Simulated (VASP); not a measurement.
Runs of VASP 6.6.1 on MgS. The structure is that of space group F-43m (No. 216), or close to it. The cells are those of the table. 

```csv
task,level,cell,k mesh,cutoff (eV),smearing,grid for exact exchange (PRECFOCK),share of exact exchange,screening parameter,gap on the mesh (eV),pressure (GPa),relaxed volume (Å³/atom)
single point,B3LYP,"a = 4.032 Å, angles 60.0°, 2 atoms",4 × 4 × 4,520,fermi-dirac 0.05 eV,Normal,0.2,-,4.90,-0.1,-
relaxation of cell and atoms,PBE-based screened hybrid with 25 % exact exchange,"relaxed from a = 4.007 Å, angles 60.0°, 2 atoms",4 × 4 × 4,600,fermi-dirac 0.05 eV,Normal,0.25,0.3 1/Å,(d),0.0,22.70
single point,PBEsol,"a = 4.007 Å, angles 60.0°, 2 atoms",8 × 8 × 8,600,fermi-dirac 0.02 eV,-,-,-,3.29,-0.5,-
single point,PBE-based screened hybrid with 25 % exact exchange,"a = 4.008 Å, angles 60.0°, 2 atoms",4 × 4 × 4,520,fermi-dirac 0.05 eV,Normal,0.25,0.3 1/Å,4.29,-0.1,-
single point,PBE0,"a = 4.005 Å, angles 60.0°, 2 atoms",4 × 4 × 4,520,fermi-dirac 0.05 eV,Normal,0.25,-,5.24,-0.3,-
relaxation of cell and atoms,PBE0,"relaxed from a = 4.007 Å, angles 60.0°, 2 atoms",4 × 4 × 4,600,fermi-dirac 0.05 eV,Normal,0.25,-,(b),0.0,22.63
single point,PBEsol,"a = 4.007 Å, angles 60.0°, 2 atoms",6 × 6 × 6,600,gaussian 0.01 eV,-,-,-,3.28,-0.5,-
single point,HSE06,"a = 4.007 Å, angles 60.0°, 2 atoms",6 × 6 × 6,520,gaussian 0.01 eV,Normal,0.25,0.2079 1/Å,(c),-0.3,-
single point,PBE0,"a = 4.007 Å, angles 60.0°, 2 atoms",4 × 4 × 4,520,fermi-dirac 0.05 eV,Normal,0.25,-,5.23,-0.3,-
single point,PBEsol-based global hybrid with 25 % exact exchange,"a = 4.007 Å, angles 60.0°, 2 atoms",4 × 4 × 4,520,fermi-dirac 0.05 eV,Normal,0.25,-,(a),-1.3,-
single point,r2SCANh,"a = 4.007 Å, angles 60.0°, 2 atoms",4 × 4 × 4,520,fermi-dirac 0.05 eV,Normal,0.1,-,4.71,-0.6,-
```

Alike in all rows: potentials or basis VASP PAW PBE potentials, release 64 (S, Mg); no spin polarisation.

**Question.** Estimate the missing entries.

**Answer.** (a) 5.10; (b) 5.26; (c) 4.50; (d) 4.30.

Caveats: some runs use coarse meshes; the PAW data sets were made with another functional, which shifts forces and pressure a little.

A k mesh can miss the band edges.

Timing: 11 timed runs behind this (inputs of 2 atoms) took 7.7 s to 8.6 min of wall time each (median 71 s), on one MPI rank of Intel Xeon (Emerald Rapids) or Intel Xeon Platinum 8559C (Emerald Rapids). Among them: PBEsol single point (2 runs), 7.7 to 11 s each; PBE0 single point (2 runs), 55 to 59 s each; r2SCANh single point, 71 s; B3LYP single point, 93 s; PBE0 cell relaxation, 3.2 min; HSE06 single point, 8.6 min. Launch command: `mpirun -np 1 vasp_std > vasp.out`. The times give a sense of scale, and aren't a controlled comparison. The hosts were shared, so the times are rough.
